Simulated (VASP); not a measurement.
Here is a VASP 6.6.1 calculation.

File POSCAR:

```
S
1.0
    0.0000000000      6.6626542530     12.3322686850
    5.3738956142      0.0000000000     12.3322686850
    5.3738956142      6.6626542530      0.0000000000
S
32
Direct
    0.0775042823      0.2695360200      0.2721293843
    0.3808303134      0.2721293843      0.2695360200
    0.2721293843      0.3808303134      0.0775042823
    0.2695360200      0.0775042823      0.3808303134
    0.1724957177      0.9804639800      0.9778706157
    0.8691696866      0.9778706157      0.9804639800
    0.9778706157      0.8691696866      0.1724957177
    0.9804639800      0.1724957177      0.8691696866
    0.3142250972      0.4436977612      0.3882350155
    0.8538421261      0.3882350155      0.4436977612
    0.3882350155      0.8538421261      0.3142250972
    0.4436977612      0.3142250972      0.8538421261
    0.9357749028      0.8063022388      0.8617649845
    0.3961578739      0.8617649845      0.8063022388
    0.8617649845      0.3961578739      0.9357749028
    0.8063022388      0.9357749028      0.3961578739
    0.5063079311      0.3973533682      0.2926047843
    0.8037339163      0.2926047843      0.3973533682
    0.2926047843      0.8037339163      0.5063079311
    0.3973533682      0.5063079311      0.8037339163
    0.7436920689      0.8526466318      0.9573952157
    0.4462660837      0.9573952157      0.8526466318
    0.9573952157      0.4462660837      0.7436920689
    0.8526466318      0.7436920689      0.4462660837
    0.4472093283      0.5622293021      0.1135705470
    0.8769908226      0.1135705470      0.5622293021
    0.1135705470      0.8769908226      0.4472093283
    0.5622293021      0.4472093283      0.8769908226
    0.8027906717      0.6877706979      0.1364294530
    0.3730091774      0.1364294530      0.6877706979
    0.1364294530      0.3730091774      0.8027906717
    0.6877706979      0.8027906717      0.3730091774
```

The input INCAR.step1:

```
SYSTEM = S
ALGO = Normal
EDIFF = 1E-4
ENCUT = 520
GGA = PE
ISMEAR = 0
LASPH = .TRUE.
LCHARG = .FALSE.
LREAL = Auto
LUSENCCL = .FALSE.
LWAVE = .TRUE.
NBANDS = 118
NELM = 60
PREC = Accurate
SIGMA = 0.05
```

File INCAR.step2:

```
SYSTEM = S
ALGO = Normal
EDIFF = 1E-6
ENCUT = 520
ISIF = 2
ISMEAR = 0
ISTART = 1
LASPH = .TRUE.
LCHARG = .FALSE.
LMIXTAU = .TRUE.
LREAL = Auto
LUSENCCL = .FALSE.
LWAVE = .FALSE.
METAGGA = R2SCAN
NBANDS = 118
NELM = 60
PREC = Accurate
SIGMA = 0.05
```

Contents of KPOINTS:

```
k-points
0
G
  4 4 4
  0 0 0
```

Potentials or basis: VASP PAW PBE potentials, release 64 (S).

The run is started by

```bash
$ cat potpaw_PBE.64/S/POTCAR > POTCAR
$ cp INCAR.step1 INCAR
$ mpirun -np 1 vasp_std > vasp.out
$ cp INCAR.step2 INCAR
$ mpirun -np 1 vasp_std > vasp.out
```

Question: Predict the largest force.

Answer: 0.104 eV/Å.

Question: What does it give for the band gap on the k mesh?

Answer: 2.52 eV (least direct gap 2.66 eV).

Question: What does it give for the pressure?

Answer: -0.4 GPa.

Stress tensor (GPa, compression positive):
```
-0.32  0.00  0.00
 0.00 -0.41  0.00
 0.00  0.00 -0.44
```

Caveat: the PAW data sets were made with another functional, which shifts forces and pressure a little. A k mesh can miss the band edges.

The r2SCAN single point behind this (32 atoms in its input) took 12 min (wall time) on one NVIDIA H100 GPU, with one MPI rank of AMD EPYC 7R13 (Zen 3). The host and GPU were shared with other jobs.
